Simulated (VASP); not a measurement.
The system is BaSr2S3.

```
CELL_PARAMETERS angstrom
6.32289 0.00000 0.00000
-3.16144 5.47578 0.00000
0.00000 0.00000 5.92233
ATOMIC_POSITIONS crystal
Ba 0.00000 0.00000 0.50000
Sr 0.33333 0.66667 0.00000
Sr 0.66667 0.33333 0.00000
S 0.22378 0.00000 0.00000
S 0.00000 0.22378 0.00000
S 0.77622 0.77622 0.00000
```

The cell was generated, and may not be a known phase.

| Item | Value |
| --- | --- |
| Program | VASP 6.6.1 |
| Task | relaxation of cell and atoms |
| Functional | PBE |
| Potentials or basis | VASP PAW PBE potentials, release 64 (Ba_sv, Sr_sv, S) |
| Cutoff | 500 eV |
| k mesh | 2 × 2 × 2 |
| Occupations | gaussian, width 0.15 eV |
| Spin | no spin polarisation |

At the start: pressure 14.1 GPa; volume 34.17 Å³/atom.

Problem. Where does the relaxation end?

Solution. Over 11 steps the energy falls by 1290.5 meV/atom and the volume is 41.30 Å³/atom (+20.8 %); space group P-62m (No. 189, to 0.1 Å) before and after.

Step by step:
```
step  energy change (eV)  largest force (eV/Å)  pressure (GPa)  volume (Å³)
   1              0.0000                0.9686           14.11       205.05
   2             -5.0016                2.2548           -2.83       302.72
   3             -5.0459                2.2746           -1.94       289.35
   4             -6.2464                1.8120           -1.81       276.87
   5             -7.2052                1.2815           -1.32       260.46
   6             -6.9742                0.5714            1.31       222.99
   7             -7.5414                0.9056           -0.45       244.31
   8             -7.5381                0.8666           -0.30       242.12
   9             -7.7004                0.0155            1.31       236.15
  10             -7.7084                0.1775            0.97       237.20
  11             -7.7428                0.0570           -0.15       247.79
```

Final structure:
```
Ba Sr S
1.0
     7.89037    0.00000    0.00000
    -3.94519    6.83326    0.00000
     0.00000    0.00000    4.59582
Ba Sr S
1 2 3
Direct
  0.00000 0.00000 0.50000
  0.33333 0.66667 0.00000
  0.66667 0.33333 0.00000
  0.29264 0.00000 0.00000
  0.00000 0.29264 0.00000
  0.70736 0.70736 0.00000
```

Caveat: the k points lie up to 0.68 Å⁻¹ apart in the final cell; the volume moved by over 15 % at a fixed basis, so the end points are rough; the relaxation stopped at a loose force limit of 0.08 eV/Å, so its end isn't a converged minimum.

Run time: the PBE cell relaxation behind this (6 atoms in its input) needed 4 min on one MPI rank of Intel Xeon 8481C. Command: `mpirun -np 1 vasp_std > vasp.out`. The host was shared with other jobs, which can slow a run.
